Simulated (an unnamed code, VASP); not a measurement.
## One calculation of NaI4, two programs

```
CELL_PARAMETERS angstrom
4.40454 0.00000 0.00000
0.00000 4.40454 0.00000
0.00000 0.00000 7.50632
ATOMIC_POSITIONS crystal
Na 0.50000 0.50000 0.00000
I 0.00000 0.50000 0.76578
I 0.50000 0.00000 0.76578
I 0.00000 0.50000 0.23422
I 0.50000 0.00000 0.23422
```

Alike in both runs: task relaxation of cell and atoms; functional PBE; dispersion D3(BJ); k mesh 4 × 4 × 2; occupations gaussian, width 0.1 eV; no spin polarisation.

|  | VASP | unnamed code |
| --- | --- | --- |
| version | VASP 6.6.1 | unnamed code |
| potentials or method | VASP PAW PBE potentials, release 64 (Na_pv, I) | scalar-relativistic, plane waves, PAW |
| plane-wave cutoff (eV) | 600 | 420 |
| valence electrons in the cell | 35 | 77 |

The unnamed code gave:

- gap on the k mesh at the Fermi level, each at its own relaxed structure (eV): none
- relaxed volume (Å³/atom): 39.40
- relaxed length of the cell vector where the two differ most in proportion (Å): 8.619

Question: Estimate VASP's values.

Answer: gap on the k mesh at the Fermi level, each at its own relaxed structure (eV): none; relaxed volume (Å³/atom): 40.07; relaxed length of the cell vector where the two differ most in proportion (Å): 8.735.

A gap of «none» marks a metal or a gap that the smearing closes. VASP's potentials hold 35 valence electrons a cell and the unnamed code's 77, so a difference there can come from the potentials and not from the codes.

The k mesh is coarse, so the values compare programs but aren't converged. Neither program's run includes spin-orbit coupling. Noted on VASP's run: the volume moved by over 15 %.

Run times:

- unnamed code: 89 s of wall time on 1 thread of an Arm Neoverse N1, started by `dft run input.yaml --threads 1 --pin off --max-ram 2048MiB --backend cpu --events-out ev --progress --plain --runs-dir out`.

Each run was timed once on a shared host, so it is rough. The unnamed code's time covers its whole relaxation, of 8 steps. The unnamed code was a development build.
